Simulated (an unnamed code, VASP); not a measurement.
## Si: VASP beside the unnamed code

File INCAR:

```
PREC = Accurate
ENCUT = 600
EDIFF = 1E-6
ISMEAR = 0
SIGMA = 0.1
LREAL = False
LASPH = True
NELM = 100
ALGO = Normal
ISIF = 3
LWAVE = False
LCHARG = False
GGA = PE
IBRION = 2
NSW = 90
EDIFFG = -0.04
```

Contents of KPOINTS:

```
Automatic mesh
0
Gamma
  4 4 4
```

The input POSCAR:

```
Si
1.0
    5.4680853894      0.0000000000      0.0000000000
    0.0000000000      5.4680853894      0.0000000000
    0.0000000000      0.0000000000      5.4680853894
Si
8
Direct
    0.5000000000      0.5000000000      0.5000000000
    0.0000000000      0.0000000000      0.0000000000
    0.2500000000      0.0000000000      0.5000000000
    0.5000000000      0.2500000000      0.0000000000
    0.5000000000      0.7500000000      0.0000000000
    0.7500000000      0.0000000000      0.5000000000
    0.0000000000      0.5000000000      0.7500000000
    0.0000000000      0.5000000000      0.2500000000
```

Input for the unnamed code:

```yaml
crystal:
  lattice:
    - [5.4680853894, 0.0, 0.0]
    - [0.0, 5.4680853894, 0.0]
    - [0.0, 0.0, 5.4680853894]
  atoms:
    - { symbol: Si, position: [0.5, 0.5, 0.5] }
    - { symbol: Si, position: [0.0, 0.0, 0.0] }
    - { symbol: Si, position: [0.25, 0.0, 0.5] }
    - { symbol: Si, position: [0.5, 0.25, 0.0] }
    - { symbol: Si, position: [0.5, 0.75, 0.0] }
    - { symbol: Si, position: [0.75, 0.0, 0.5] }
    - { symbol: Si, position: [0.0, 0.5, 0.75] }
    - { symbol: Si, position: [0.0, 0.5, 0.25] }
basis:
  ecutwfc: 420
kpoints:
  mp_grid: { grid: [4, 4, 4] }
hamiltonian:
  xc: pbe
scf:
  occupations: { method: gaussian, width: 0.1 }
  lower_state_search: "off"
output:
  forces: true
  stress: true
  eigenvalues: true
relax:
  adjacent_minimum: "off"
  f_tol: 0.04
  max_steps: 70
  cell: { stress_tol: 0.4 }
```

Alike in both runs: task relaxation of cell and atoms; functional PBE; k mesh 4 × 4 × 4; occupations gaussian, width 0.1 eV; no spin polarisation.

```csv
,VASP,unnamed code
version,VASP 6.6.1,unnamed code
potentials or method,"VASP PAW PBE potentials, release 64 (Si), cutoff 600 eV","scalar-relativistic, plane waves, PAW"
valence electrons in the cell,32,32
```

```tsv
	VASP	unnamed code	unnamed code less VASP
gap on the k mesh at the Fermi level, each at its own relaxed structure (eV)	none	none	-
relaxed volume (Å³/atom)	14.80	14.76	-0.034
relaxed length of the cell vector where the two differ most in proportion (Å)	4.910	4.906	-0.0037
```

A gap of «none» marks a metal or a gap that the smearing closes.

Noted on VASP's run: the volume moved by over 15 %.
